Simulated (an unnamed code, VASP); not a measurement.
## Two plane-wave programs on HfN

```
CELL_PARAMETERS angstrom
3.15943 0.00000 0.00000
0.00000 3.15943 0.00000
0.00000 0.00000 20.46810
ATOMIC_POSITIONS crystal
Hf 0.25000 0.25000 0.39680
Hf 0.75000 0.75000 0.50000
Hf 0.25000 0.25000 0.60320
N 0.75000 0.75000 0.38705
N 0.25000 0.25000 0.50000
N 0.75000 0.75000 0.61295
```

Alike in both runs: functional LDA; k mesh 13 × 13 × 1; occupations fermi-dirac, width 0.08 eV; no spin polarisation.

The unnamed code relaxed the structure, and its values are those at the end. VASP's run is a single point on that final structure, the one shown.

|  | VASP | unnamed code |
| --- | --- | --- |
| version | VASP 6.6.1 | unnamed code |
| potentials or method | VASP PAW LDA potentials, release 64 (Hf_pv, N) | PAW with the unnamed code's default frozen-core files, scalar-relativistic |
| plane-wave cutoff (eV) | 520 | 420 |
| valence electrons in the cell | 45 | 93 |

|  | VASP | unnamed code | unnamed code less VASP |
| --- | --- | --- | --- |
| rms of the force components (eV/Å) | 0.018 | 0.001 | -0.0161 |

LDA's correlation is that of Perdew and Zunger in VASP and of Perdew and Wang (1992) in the unnamed code. VASP's potentials hold 45 valence electrons a cell and the unnamed code's 93, so a difference there can come from the potentials and not from the codes. The unnamed code's warnings: stress scf threshold loose.

Neither program's run includes spin-orbit coupling.

How long it took:

|  | unnamed code | VASP |
| --- | --- | --- |
| wall time | 37 s | not given |
| run on | 2 threads | 1 core |
| processor | Intel Xeon 6975P-C (Granite Rapids) | Intel Xeon Platinum 8488C (Sapphire Rapids) |
| launch command | `dft run input.yaml --threads 2 --pin off --max-ram 4096MiB --backend cpu --events-out ev --progress --plain --runs-dir out` | `mpirun -np 1 vasp_std > vasp.out` |

Each run was timed once on a shared host, so it is rough. The unnamed code's time covers its whole relaxation, of 5 steps. The unnamed code was a development build. These times show the scale of the cost.
